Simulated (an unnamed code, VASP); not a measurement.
**Al2O3: VASP beside the unnamed code**

```
Al O
1.0
     2.39880    1.38495    4.46271
    -2.39880    1.38495    4.46271
     0.00000   -2.76990    4.46271
Al O
4 6
Direct
  0.00000 0.00000 0.00000
  0.50000 0.50000 0.50000
  0.69320 0.69320 0.69320
  0.30680 0.30680 0.30680
  0.39604 0.10797 0.72036
  0.89203 0.27964 0.60396
  0.27964 0.60396 0.89203
  0.72036 0.39604 0.10797
  0.10797 0.72036 0.39604
  0.60396 0.89203 0.27964
```

Alike in both runs: task single point; functional PBEsol; k mesh 4 × 4 × 4; no spin polarisation.

|  | VASP | unnamed code |
| --- | --- | --- |
| version | VASP 6.6.1 | unnamed code |
| potentials or method | VASP PAW PBE potentials, release 64 (Al, O) | plane waves, PAW |
| plane-wave cutoff (eV) | 600 | 420 |
| occupations | gaussian, width 0.01 eV | fixed |
| valence electrons in the cell | 48 | 48 |

|  | VASP | unnamed code | unnamed code less VASP |
| --- | --- | --- | --- |
| gap on the k mesh at the Fermi level (eV) | 5.98 | 5.97 | -0.010 |

VASP's potentials were made for PBE, not for PBEsol.

Time and hardware:

|  | VASP | unnamed code |
| --- | --- | --- |
| wall time | not given | 4.1 s |
| run on | 1 core | 1 thread |
| processor | Intel Xeon Platinum 8259CL (Skylake/Cascade Lake) | Arm Neoverse V1 |
| launch command | `mpirun -np 1 vasp_std > vasp.out` | `dft run input.yaml --threads 1 --pin off --max-ram 3072MiB --backend cpu --events-out ev --progress --plain --runs-dir out` |

Each time is that of a single run on a shared host, so it is rough. A run may also have computed things that aren't shown. The unnamed code was a development build.
